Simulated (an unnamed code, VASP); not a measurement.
**B3As in VASP and in the unnamed code**

```
B As
1.0
     3.64616    0.00000    0.00000
    -1.82308    3.15767    0.00000
     0.00000    0.00000    4.78969
B As
3 1
Direct
  0.51991 0.00000 0.00000
  0.00000 0.51991 0.00000
  0.48009 0.48009 0.00000
  0.00000 0.00000 0.50000
```

Alike in both runs: task relaxation of cell and atoms; functional PBE; k mesh 6 × 6 × 4; occupations gaussian, width 0.1 eV; no spin polarisation.

```csv
,VASP,unnamed code
version,VASP 6.6.1,unnamed code
potentials or method,"VASP PAW PBE potentials, release 64 (B, As), cutoff 600 eV","scalar-relativistic, plane waves, PAW"
valence electrons in the cell,14,24
```

|  | VASP | unnamed code | unnamed code less VASP |
| --- | --- | --- | --- |
| gap on the k mesh at the Fermi level, each at its own relaxed structure (eV) | none | none | - |
| relaxed volume (Å³/atom) | 10.22 | 10.21 | -0.014 |
| relaxed cell length with the largest relative difference (Å) | 4.018 | 4.008 | -0.0098 |

A gap of «none» marks a metal or a gap that the smearing closes. VASP's potentials hold 14 valence electrons a cell and the unnamed code's 24, so a difference there can come from the potentials and not from the codes.

Noted on VASP's run: the volume moved by over 15 %.

Time and hardware:

- unnamed code: 34 s of wall time on 1 thread of an Intel Xeon at 2.5 GHz (Skylake/Cascade Lake), started by `dft run input.yaml --threads 1 --pin off --max-ram 2560MiB --backend cpu --events-out ev --progress --plain --runs-dir out`.

Each time is that of a single run on a shared host, so it is rough. The unnamed code's time covers its whole relaxation, of 8 steps. The unnamed code was a development build. These times show the scale of the cost.
